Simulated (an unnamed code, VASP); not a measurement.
## Two plane-wave programs on AlN

```xyz
8
Lattice="-1.6567 2.8696 0.0000 0.0000 0.0000 4.1875 4.9702 2.8696 0.0000" Properties=species:S:1:pos:R:3 pbc="T T T"
Al    0.1260    1.2830    3.1406
Al    3.3135    1.9130    3.1406
Al    1.6567    0.9565    1.0469
Al    3.3135    3.8261    1.0469
N     0.0000    1.9130    1.0469
N     3.3135    1.9130    1.0469
N     1.6567    0.9565    3.1406
N     3.3135    3.8261    3.1406
```

Alike in both runs: task single point; functional PBE; k mesh 8 × 6 × 4; occupations gaussian, width 0.05 eV; no spin polarisation.

```csv
,VASP,unnamed code
version,VASP 6.6.1,unnamed code
potentials or method,"VASP PAW PBE potentials, release 64 (Al, N)","scalar-relativistic, plane waves, PAW"
plane-wave cutoff (eV),520,420
valence electrons in the cell,32,32
```

```tsv
	VASP	unnamed code	unnamed code less VASP
gap on the k mesh at the Fermi level (eV)	2.37	2.37	-0.002
least direct gap on the mesh (eV)	2.37	2.37	-0.002
pressure (GPa)	10.1	10.2	+0.04
traceless stress, the component that is largest in VASP (GPa)	20.09	19.93	-0.166
rms of the force components (eV/Å)	2.635	2.617	-0.0171
```

Atom by atom the forces differ by 0.019 eV/Å (rms over components). The functional is the same, so the differences come from potentials, cutoffs and numerics.

Time and hardware:

|  | VASP | unnamed code |
| --- | --- | --- |
| wall time | not given | 12 s |
| run on | 1 core | 2 threads |
| processor | Intel Xeon Platinum 8124M (Skylake/Cascade Lake) | Arm Neoverse N1 |
| launch command | `mpirun -np 1 vasp_std > vasp.out` | `dft run input.yaml --threads 2 --pin off --max-ram 4096MiB --backend cpu --events-out ev --progress --plain --runs-dir out` |

Each time is that of a single run on a host shared with other jobs, which can slow it. A time includes anything else that the run computed. The unnamed code was a development build.
